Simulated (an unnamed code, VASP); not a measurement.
Two plane-wave programs on ZrTi2N3

```
CELL_PARAMETERS angstrom
3.09160 0.00000 0.00000
-1.54580 2.67740 0.00000
0.00000 0.00000 7.56348
ATOMIC_POSITIONS crystal
Zr 0.00000 0.00000 0.00000
Ti 0.33333 0.66667 0.65861
Ti 0.66667 0.33333 0.34139
N 0.66667 0.33333 0.81716
N 0.00000 0.00000 0.50000
N 0.33333 0.66667 0.18284
```

Alike in both runs: functional PBE; k mesh 12 × 12 × 6; occupations gaussian, width 0.1 eV; no spin polarisation.

The unnamed code relaxed the structure, and its values are those at the end. VASP's run is a single point on that final structure, the one shown.

```csv
,VASP,unnamed code
version,VASP 6.6.1,unnamed code
potentials or method,"VASP PAW PBE potentials, release 64 (Zr_sv, Ti_sv, N)","scalar-relativistic, plane waves, PAW"
plane-wave cutoff (eV),520,420
valence electrons in the cell,51,51
```

VASP gave:

```
gap on the k mesh at the Fermi level (eV) : none
pressure (GPa)                            : 0.4
rms of the force components (eV/Å)        : 0.005
```

Question: Which values does the unnamed code return?

Answer: gap on the k mesh at the Fermi level (eV): none; pressure (GPa): 0.0; rms of the force components (eV/Å): 0.001.

A gap of «none» marks a metal or a gap that the smearing closes. With one functional, cell and mesh, what is left measures potentials, basis and numerics.

Run times:

|  | unnamed code | VASP |
| --- | --- | --- |
| wall time | 6.8 s | not given |
| run on | 4 threads | 1 core |
| processor | Arm Neoverse V2 | Intel Xeon Platinum 8488C (Sapphire Rapids) |
| launch command | `dft run input.yaml --threads 4 --pin off --max-ram 8192MiB --backend cpu --events-out ev --progress --plain --runs-dir out` | `mpirun -np 1 vasp_std > vasp.out` |

Each time is that of a single run on a shared host, so it is rough. The unnamed code's time covers its whole relaxation, of 2 steps. The unnamed code was a development build.
